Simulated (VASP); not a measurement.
Runs of VASP 6.6.1 on AgBr. The structure is that of space group Fm-3m (No. 225), or close to it. The cells are those of the table. 

```tsv
task	level	spin	cell	k mesh	cutoff (eV)	smearing	dipole correction	grid for exact exchange (PRECFOCK)	share of exact exchange	screening parameter	gap on the mesh (eV)	pressure (GPa)
single point	PBE	non-collinear, zero start, SOC	a = 4.112 Å, angles 60.0°, 2 atoms	8 × 8 × 8	500	methfessel-paxton 0.15 eV	no	-	-	-	-	0.5
single point	PBEsol-based global hybrid with 25 % exact exchange	off	a = 4.059 Å, angles 60.0°, 2 atoms	4 × 4 × 4	400	fermi-dirac 0.05 eV	no	Normal	0.25	-	2.58	-1.1
dielectric tensor	PBE+D3(BJ)	off	a = 4.059 Å, angles 60.0°, 2 atoms	8 × 8 × 8	400	gaussian 0.01 eV	no	-	-	-	0.67	-
single point	HSE06	off	a = 4.059 Å, angles 60.0°, 2 atoms	4 × 4 × 4	450	gaussian 0.02 eV	-	Fast	0.25	0.2 1/Å	(a)	2.2
single point	PBE	off	a = 4.059 Å, angles 60.0°, 2 atoms	8 × 8 × 8, shifted	500	tetrahedron	no	-	-	-	(b)	2.3
```

Alike in all rows: potentials or basis VASP PAW PBE potentials, release 64 (Ag, Br).

Task: Estimate the missing entries.

Result: (a) 2.03; (b) 0.98.

Caveats: some runs use coarse meshes; the PAW data sets were made with another functional, which shifts forces and pressure a little (at least some runs); the gap is small at this level, which inflates the dielectric constant (at least some runs); a shifted mesh leaves out Γ, where band edges can lie (at least some runs).

A k mesh can miss the band edges, and rows without SOC leave out spin-orbit coupling on Ag, Br.

Run times: 5 timed runs behind this (inputs of 2 atoms) took 1.8 to 15 min of wall time each (median 2.4 min), on one MPI rank of various AMD EPYC and Intel Xeon processors. Among them: HSE06 single point, 1.8 min; PBE single point with spin-orbit coupling, 2.4 min; PBE single point, 15 min. Launch command of the longest: `mpirun -np 1 vasp_std > vasp.out`. Each time covers all that its run computed. The hosts were shared, so the times are rough.
